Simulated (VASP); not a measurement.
# Al2NF3 (Cmmm) in VASP: single point with PBE

Aim: the single point of Al2NF3 with PBE.

Everything below comes from runs of VASP 6.6.1. Logs are shortened: lines on timing, memory, paths and dates and some standing lists are left out, and cuts for length are marked.

## Step 1: The cell of the first run

Symmetry: Cmmm, No. 65, orthorhombic system. The conventional cell has a = 5.057 Å, b = 8.004 Å, c = 3.583 Å, α = 90.00°, β = 90.00°, γ = 90.00°. Al (site symmetry 2/m) has 6 F at 2.23 to 2.37 Å and 2 Al at 2.53 Å and 4 N at 2.97 Å within 3.0 Å. N (site symmetry mmm) has 10 F at 2.41 to 3.10 Å and 8 Al at 2.97 Å within 3.2 Å. Within 3.0 Å of F (site symmetry m2m) lie 4 Al at 2.23 Å and 4 F at 2.39 to 2.66 Å and 3 N at 2.41 to 2.99 Å. Within 3.1 Å of F (site symmetry mmm) lie 4 Al at 2.37 Å and 4 F at 2.39 Å and 4 N at 3.10 Å.

The cell was generated, and may not be a known phase.

## Step 2: Single point, PBE, collinear spin, ferromagnetic start

File INCAR:

```
PREC     = Accurate       # precision mode
ENCUT    = 600            # plane-wave cutoff, eV
EDIFF    = 1E-6           # SCF threshold, eV
ISMEAR   = 0              # smearing method
SIGMA    = 0.1            # smearing width, eV
LREAL    = False          # projectors in reciprocal space
LASPH    = True           # aspherical terms in the spheres
NELM     = 200            # most SCF steps
ALGO     = Normal         # electronic algorithm
ISIF     = 2              # what is computed and relaxed
LWAVE    = False          # write WAVECAR
LCHARG   = False          # write CHGCAR
ISPIN    = 2              # spin polarisation
MAGMOM   = 0 0 2 0 0 0    # initial moments
LORBIT   = 11             # projections on sites
GGA      = PE             # functional
NBANDS   = 29             # bands
GGA_COMPAT= False        
KPAR     = 4
```

File KPOINTS:

```
regular mesh
0
Gamma
  10 10 10
```

File POSCAR:

```
Al2NF3
1.0
    2.5282972277     -4.0019122798      0.0000000000
    2.5282972277      4.0019122798      0.0000000000
    0.0000000000      0.0000000000      3.5828550263
Al N F
2 1 3
Direct
    0.0000000000      0.5000000000      0.5000000000
    0.5000000000      0.0000000000      0.5000000000
    0.5000000000      0.5000000000      0.0000000000
    0.1984016601      0.8015983399      0.0000000000
    0.8015983399      0.1984016601      0.0000000000
    0.0000000000      0.0000000000      0.5000000000
```

Potentials or basis: VASP PAW PBE potentials, release 64 (Al, N, F).

The run is started by

```
$ cat potpaw_PBE.64/Al/POTCAR potpaw_PBE.64/N/POTCAR potpaw_PBE.64/F/POTCAR > POTCAR
$ mpirun -np 4 vasp_std > vasp.out
```

OUTCAR:

```text
PREC = Accurate
   ENCUT = 600
   EDIFF = 1E-6
   ISMEAR = 0
   LREAL = False
   LASPH = True
   NELM = 200
   ISIF = 2
   ISPIN = 2
   LORBIT = 11
   GGA = PE

 ion  position               nearest neighbor table
   1  0.000  0.500  0.500-   4 2.23   4 2.23   5 2.23   5 2.23   6 2.37   6 2.37   2 2.53   2 2.53

   2  0.500  0.000  0.500-   5 2.23   5 2.23   4 2.23   4 2.23   6 2.37   6 2.37   1 2.53   1 2.53

   3  0.500  0.500  0.000-
   4  0.198  0.802  0.000-   1 2.23   1 2.23   2 2.23   2 2.23
   5  0.802  0.198  0.000-   2 2.23   2 2.23   1 2.23   1 2.23
   6  0.000  0.000  0.500-   1 2.37   2 2.37   1 2.37   2 2.37

  LATTYP: Found a base centered orthorhombic cell.
 ALAT       =     5.0565944554
 B/A-ratio  =     1.5828488185
 C/A-ratio  =     0.7085509937

  Lattice vectors:

 A1 = (   2.5282972277,  -4.0019122798,   0.0000000000)
 A2 = (   2.5282972277,   4.0019122798,   0.0000000000)
 A3 = (   0.0000000000,   0.0000000000,   3.5828550263)

Analysis of symmetry for initial positions (statically):
=====================================================================
 Subroutine PRICEL returns:
 Original cell was already a primitive cell.

 Routine SETGRP: Setting up the symmetry group for a
 base centered orthorhombic supercell.

 Subroutine GETGRP returns: Found  8 space group operations
 (whereof  8 operations were pure point group operations)
 out of a pool of  8 trial point group operations.

The static configuration has the point symmetry D_2h.

Analysis of symmetry for dynamics (positions and initial velocities):
=====================================================================
 Subroutine PRICEL returns:
 Original cell was already a primitive cell.

 Routine SETGRP: Setting up the symmetry group for a
 base centered orthorhombic supercell.

 Subroutine GETGRP returns: Found  8 space group operations
 (whereof  8 operations were pure point group operations)
 out of a pool of  8 trial point group operations.

The dynamic configuration has the point symmetry D_2h.

Analysis of structural, dynamic, and magnetic symmetry:
=====================================================================
 Subroutine PRICEL returns:
 Original cell was already a primitive cell.

 Routine SETGRP: Setting up the symmetry group for a
 base centered orthorhombic supercell.

 Subroutine GETGRP returns: Found  8 space group operations
 (whereof  8 operations were pure point group operations)
 out of a pool of  8 trial point group operations.

The overall configuration has the point symmetry D_2h.
[... 142 lines left out ...]
 maximum number of plane-waves:      2440
 NGX is ok and might be reduce to    40

 number of electron      32.0000005 magnetization       2.0341702

 Free energy of the ion-electron system (eV)
  ---------------------------------------------------
  ext. energy  EPLUGINS =         0.00000000
  ---------------------------------------------------
  free energy    TOTEN  =       -24.58088782 eV

  energy without entropy =      -24.57289646  energy(sigma->0) =      -24.57689214

 E-fermi :   4.5166     XC(G=0): -10.0620

 val. band max:        4.5134591641   @ k =  -0.3000   0.2000   0.4000
 cond. band min:       4.5251892468   @ k =   0.2000   0.1000   0.2000
 fundamental gap:      0.0117300828
 Fermi energy:         4.5166163121

 spin component 1

 k-point     1 :       0.0000    0.0000    0.0000
  band No.  band energies     occupation
      1     -20.3874      1.00000
      2     -19.7240      1.00000
      3     -18.4873      1.00000
      4      -9.5790      1.00000
      5      -3.3087      1.00000
      6      -2.9696      1.00000
[... 733 lines left out ...]
     27      16.9753      0.00000
     28      17.3467      0.00000

 [... further k-points ...]

 spin component 2

 k-point     1 :       0.0000    0.0000    0.0000
  band No.  band energies     occupation
      1     -20.3275      1.00000
      2     -19.6632      1.00000
      3     -18.4459      1.00000
      4      -6.7537      1.00000
      5      -3.2779      1.00000
      6      -2.9379      1.00000
[... 733 lines left out ...]
     27      17.0953      0.00000
     28      17.4779      0.00000

 [... further k-points ...]

 [bands above 28 left out]

------------------------ aborting loop because EDIFF is reached ----------------------------------------

  FORCE on cell =-STRESS in cart. coord.  units (eV):
  Direction    XX          YY          ZZ          XY          YZ          ZX
  --------------------------------------------------------------------------------------
  -------------------------------------------------------------------------------------
  Total       -0.1866152     -0.1587968     -0.1139968     -0.0000000      0.0000000      0.0000000
  in kB       -4.1238483     -3.5091145     -2.5191175     -0.0000000      0.0000000      0.0000000
  external PRESSURE =      -3.3840268 kB  Pullay stress =       0.0000000 kB

 VOLUME and BASIS-vectors are now :
 -----------------------------------------------------------------------------
  energy-cutoff  :      600.00
  volume of cell :       72.50
      direct lattice vectors                 reciprocal lattice vectors
     2.528297228 -4.001912280  0.000000000     0.197761558 -0.124940270  0.000000000
     2.528297228  4.001912280  0.000000000     0.197761558  0.124940270  0.000000000
     0.000000000  0.000000000  3.582855026     0.000000000  0.000000000  0.279107023

 POSITION                                       TOTAL-FORCE (eV/Angst)
 -----------------------------------------------------------------------------------
      1.26415      2.00096      1.79143         0.000000     -0.000000     -0.000000
      1.26415     -2.00096      1.79143        -0.000000     -0.000000     -0.000000
      2.52830      0.00000      0.00000         0.000000     -0.000000     -0.000000
      2.52830      2.41394      0.00000         0.000000     -0.009347      0.000000
      2.52830     -2.41394      0.00000         0.000000      0.009347     -0.000000
      0.00000      0.00000      1.79143        -0.000000     -0.000000     -0.000000
 -----------------------------------------------------------------------------------
    total drift:                                0.000000      0.000000      0.000000

  FREE ENERGIE OF THE ION-ELECTRON SYSTEM (eV)
  ---------------------------------------------------
  free  energy   TOTEN  =       -24.5808878152 eV

  energy  without entropy=      -24.5728964603  energy(sigma->0) =      -24.57689214

 total charge

# of ion       s       p       d       tot
------------------------------------------
    1        0.430   0.197   0.000   0.627
    2        0.430   0.197   0.000   0.627
    3        1.351   1.989   0.000   3.340
    4        1.753   4.328   0.000   6.081
    5        1.753   4.328   0.000   6.081
    6        1.744   4.314   0.000   6.058
--------------------------------------------------
tot          7.461  15.353   0.000  22.814

 magnetization (x)

# of ion       s       p       d       tot
------------------------------------------
    1        0.010  -0.015   0.000  -0.005
    2        0.010  -0.015   0.000  -0.005
    3        0.030   1.350   0.000   1.380
    4        0.000   0.033   0.000   0.033
    5        0.000   0.033   0.000   0.033
    6        0.001   0.021   0.000   0.021
--------------------------------------------------
tot          0.050   1.407   0.000   1.457
```

OSZICAR:

```text
N       E                     dE             d eps       ncg     rms          rms(c)
DAV:   1     0.165670010697E+03    0.16567E+03   -0.17745E+04 21576   0.115E+03
DAV:   2    -0.165202039588E+02   -0.18219E+03   -0.16963E+03 25908   0.254E+02
DAV:   3    -0.268873708937E+02   -0.10367E+02   -0.10244E+02 26460   0.582E+01
DAV:   4    -0.269630571121E+02   -0.75686E-01   -0.75659E-01 24561   0.552E+00
DAV:   5    -0.269639152636E+02   -0.85815E-03   -0.85814E-03 25551   0.590E-01    0.948E+00
DAV:   6    -0.248643758770E+02    0.20995E+01   -0.63652E+00 24036   0.169E+01    0.541E+00
DAV:   7    -0.246217125714E+02    0.24266E+00   -0.91418E-01 23793   0.570E+00    0.270E+00
DAV:   8    -0.245942617041E+02    0.27451E-01   -0.15437E-01 24050   0.252E+00    0.155E+00
DAV:   9    -0.245768472504E+02    0.17414E-01   -0.64103E-02 24096   0.175E+00    0.583E-01
DAV:  10    -0.245802150432E+02   -0.33678E-02   -0.96400E-03 24042   0.593E-01    0.277E-01
DAV:  11    -0.245808058957E+02   -0.59085E-03   -0.13631E-03 24182   0.234E-01    0.150E-01
DAV:  12    -0.245808424872E+02   -0.36591E-04   -0.62746E-04 24151   0.138E-01    0.588E-02
DAV:  13    -0.245808730042E+02   -0.30517E-04   -0.40199E-05 24423   0.360E-02    0.366E-02
DAV:  14    -0.245808860849E+02   -0.13081E-04   -0.17968E-05 23907   0.251E-02    0.114E-02
DAV:  15    -0.245808877286E+02   -0.16437E-05   -0.19207E-06 24426   0.896E-03    0.279E-03
DAV:  16    -0.245808878152E+02   -0.86591E-07   -0.20499E-07 13238   0.270E-03
   1 F= -.24580888E+02 E0= -.24576892E+02  d E =-.799135E-02  mag=     2.0343
```

stdout:

```text
POSCAR found type information on POSCAR AlN F
 POSCAR found :  3 types and       6 ions
 scaLAPACK will be used
 LDA part: xc-table for (Slater+PW92), standard interpolation
 POSCAR, INCAR and KPOINTS ok, starting setup
 FFT: planning ... GRIDC
 FFT: planning ... GRID_SOFT
 FFT: planning ... GRID
 WAVECAR not read
 entering main loop
```

Run time: 5.1 min. Hardware: 4 MPI ranks of Oxide Virtual Turin-like, shared host; peak memory 0.7 GiB.

What came out:

```
Free energy                                           : -24.5809 eV
Pressure                                              : -0.3 GPa
Largest force                                         : 0.009 eV/Å
Band gap on the k mesh                                : zero (filled and empty bands overlap)
Net moment                                            : 2.03 μB per cell
Site moments                                          : Al -0.01; N +1.38; F +0.03, +0.02 (each value once) μB
Valence electrons inside the program's atomic spheres : Al 0.63; N 3.34; F 6.08, 6.06 (each value once)
```

Forces in eV/Å, atoms in the order of the input:
```
Al   0.000  0.000  0.000
Al   0.000  0.000  0.000
N    0.000  0.000  0.000
F    0.000 -0.009  0.000
F    0.000  0.009  0.000
F    0.000  0.000  0.000
```
